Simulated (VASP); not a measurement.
TiAl3F:

```xyz
5
Lattice="4.1188 0.0000 0.0000 0.0000 4.1188 0.0000 0.0000 0.0000 4.1188" Properties=species:S:1:pos:R:3 pbc="T T T"
Ti    2.0594    2.0594    2.0594
Al    0.0000    2.0594    2.0594
Al    2.0594    0.0000    2.0594
Al    2.0594    2.0594    0.0000
F     0.0000    0.0000    0.0000
```

The cell was generated, and may not be a known phase.

- Program: VASP 6.6.1
- Task: relaxation of cell and atoms
- Functional: PBE
- Potentials or basis: VASP PAW PBE potentials, release 64 (Ti_sv, Al, F)
- Cutoff: 600 eV
- k mesh: 4 × 4 × 4
- Occupations: gaussian, width 0.1 eV
- Spin: collinear spin
- Starting moments: [1.0, 0.0, 0.0, 0.0, 0.0] μB

At the start: pressure 55.2 GPa; volume 13.97 Å³/atom.

Problem. Where does the relaxation end?

Solution. Over 3 steps the energy falls by 1387.1 meV/atom and the volume is 25.89 Å³/atom (+85.3 %); space group Pm-3m (No. 221, to 0.1 Å) before and after; moment 4.34 μB per cell.

Step by step:
| step | energy change (eV) | largest force (eV/Å) | pressure (GPa) | volume (Å³) |
| --- | --- | --- | --- | --- |
| 1 | 0.0000 | 0.0000 | 55.17 | 69.87 |
| 2 | -6.9349 | 0.0000 | -0.26 | 130.71 |
| 3 | -6.9354 | 0.0000 | 0.13 | 129.47 |

Final structure:
```
Ti Al F
1.0
     5.05894    0.00000    0.00000
     0.00000    5.05894    0.00000
     0.00000    0.00000    5.05894
Ti Al F
1 3 1
Direct
  0.50000 0.50000 0.50000
  0.00000 0.50000 0.50000
  0.50000 0.00000 0.50000
  0.50000 0.50000 0.00000
  0.00000 0.00000 0.00000
```

Caveat: the k points lie up to 0.31 Å⁻¹ apart in the final cell; the volume moved by over 15 % at a fixed basis, so the end points are rough.

Cost: the PBE cell relaxation behind this (5 atoms in its input) took 2.1 min on one MPI rank of Intel Xeon 6975P-C (Granite Rapids). The command was `mpirun -np 1 vasp_std > vasp.out`. The host was shared with other jobs.
